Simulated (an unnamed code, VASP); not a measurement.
Zr: VASP beside the unnamed code

```
Zr
1.0
     3.09123    0.00000    0.00000
    -1.54562    2.67709    0.00000
     0.00000    0.00000   24.55667
Zr
4
Cartesian
  1.5456 0.8924 7.0380
  0.0000 1.7847 9.5710
  1.5456 0.8924 12.2462
  0.0000 1.7847 14.7794
```

Alike in both runs: functional PBE; dispersion D3(BJ); k mesh 12 × 12 × 1; occupations methfessel-paxton of order 1, width 0.1 eV; no spin polarisation.

The unnamed code relaxed the structure, and its values are those at the end. VASP's run is a single point on that final structure, the one shown.

|  | VASP | unnamed code |
| --- | --- | --- |
| version | VASP 6.6.1 | unnamed code |
| potentials or method | VASP PAW PBE potentials, release 64 (Zr_sv) | scalar-relativistic, plane waves, PAW |
| plane-wave cutoff (eV) | 400 | 420 |
| valence electrons in the cell | 48 | 48 |

|  | VASP | unnamed code | unnamed code less VASP |
| --- | --- | --- | --- |
| gap on the k mesh at the Fermi level (eV) | none | none | - |
| rms of the force components (eV/Å) | 0.005 | 0.005 | +0.0002 |

A gap of «none» marks a metal or a gap that the smearing closes. The unnamed code's warnings: xc potential rough in thin density.

How long it took:

- unnamed code: 19 s of wall time on 2 threads of an Intel Xeon 6975P-C (Granite Rapids), started by `dft run input.yaml --threads 2 --pin off --max-ram 5120MiB --backend cpu --events-out ev --progress --plain --runs-dir out`.

Each time is that of a single run on a host shared with other jobs, which can slow it. The unnamed code's time covers its whole relaxation, of 5 steps. The unnamed code was a development build. These times show the scale of the cost.
